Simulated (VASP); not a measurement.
Wanted: the native input for a VASP 6.6.1 run.

```yaml
Task: single point
Functional: PBE
Potentials_or_basis: VASP PAW PBE potentials, release 64 (Ag, Rh_pv)
Cutoff: 520 eV
k_mesh: 11 × 11 × 6
Occupations: fermi-dirac, width 0.05 eV
Spin: no spin polarisation
Dipole_correction: no
Further_INCAR_settings: ALGO = Fast; EDIFF = 1e-07; NBANDS = 20
```

The structure of AgRh lies in POSCAR:

```
AgRh
1.0
    2.7775881998      0.0000000000      0.0000000000
   -1.3887940999      2.4054619423      0.0000000000
    0.0000000000      0.0000000000      4.8086020000
Ag Rh
1 1
Direct
   -0.0272880000     -0.0047970000      0.5034490000
    0.6713290000      0.3145220000     -0.0088590000
```

This cell differs from its parent crystal: atoms moved at random.

The input as run:

INCAR

```
PREC = Accurate
ENCUT = 520
EDIFF = 1E-7
ISMEAR = -1
SIGMA = 0.05
LREAL = F
LASPH = T
NELM = 60
ALGO = Fast
ISIF = 2
LWAVE = F
LCHARG = F
GGA = PE
NBANDS = 20
```

KPOINTS

```
regular mesh
0
Gamma
  11 11 6
```

Potentials or basis: VASP PAW PBE potentials, release 64 (Ag, Rh_pv).

Launch:

```bash
$ cat potpaw_PBE.64/Ag/POTCAR potpaw_PBE.64/Rh_pv/POTCAR > POTCAR
$ mpirun -np 1 vasp_std > vasp.out
```

Results of the run:

- Pressure: -2.0 GPa
- Largest force: 0.433 eV/Å
- Band gap on the k mesh: zero (band 13 reaches 9.87 eV, above the bottom of band 14 at 8.54 eV)

Caveat: the cell differs from its parent crystal (atoms moved at random).

It took 2 min on 1 thread of Intel(R) Xeon(R) Platinum 8375C CPU @ 2.90GHz (Ice Lake) (shared host), peak memory 0.34 GiB.
